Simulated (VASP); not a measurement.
Set up this calculation in VASP 6.6.1, as the native input.

- Task: relaxation of cell and atoms
- Functional: PBE
- Potentials or basis: VASP PAW PBE potentials, release 64 (Sc_sv, Si, Se)
- Cutoff: 600 eV
- k mesh: 6 × 6 × 6
- Occupations: gaussian, width 0.1 eV
- Spin: no spin polarisation
- Dipole correction: no
- Further INCAR settings: ALGO = Normal; EDIFF = 1e-06; IBRION = 2; EDIFFG = -0.04; NSW = 90; ISIF = 3

The structure of Sc2SiSe lies in POSCAR:

```
Sc2SiSe
1.0
    1.7525632400      1.0118428600      6.1838399600
   -1.7525632400      1.0118428600      6.1838399600
    0.0000000000     -2.0236857200      6.1838399600
Sc Si Se
2 1 1
Direct
    0.2326320000      0.2326320000      0.2326320000
    0.7673680000      0.7673680000      0.7673680000
    0.5000000000      0.5000000000      0.5000000000
    0.0000000000      0.0000000000      0.0000000000
```

The cell was generated, and may not be a known phase.

These files were run (other wordings do the same):

INCAR

```
PREC = Accurate ; ENCUT = 600
EDIFF = 1E-6 ; ISMEAR = 0
SIGMA = 0.1 ; LREAL = F
LASPH = T ; NELM = 80
ALGO = Normal ; ISIF = 3
LWAVE = F ; LCHARG = F
GGA = PE ; IBRION = 2
NSW = 90 ; EDIFFG = -0.04
```

KPOINTS

```
regular mesh
0
Gamma
  6 6 6
```

Potentials or basis: VASP PAW PBE potentials, release 64 (Sc_sv, Si, Se).

Run with:

```sh
$ cat potpaw_PBE.64/Sc_sv/POTCAR potpaw_PBE.64/Si/POTCAR potpaw_PBE.64/Se/POTCAR > POTCAR
$ mpirun -np 1 vasp_std > vasp.out
```

Results of the run:

```json
{
 "Relaxed volume": "20.69 Å³/atom",
 "Relaxed cell": "a = 6.813 Å, b = 6.813 Å, c = 6.813 Å, α = 32.84°, β = 32.84°, γ = 32.84°",
 "Space group after relaxing (to 0.1 Å)": "R-3m (No. 166)",
 "Energy gained by relaxing": "700.1 meV/atom",
 "Ionic steps": "10",
 "Pressure after relaxing": "0.0 GPa",
 "Largest force after relaxing": "0.017 eV/Å",
 "Band gap on the k mesh": "zero (bands 16 and 17 overlap by 1.08 eV)"
}
```

Caveat: the volume moved by over 15 % at a fixed basis, so the end points are rough.

Wall time 11 min on 1 thread of Intel(R) Xeon(R) 6975P-C (Granite Rapids), with other jobs on the host, peak memory 0.47 GiB.
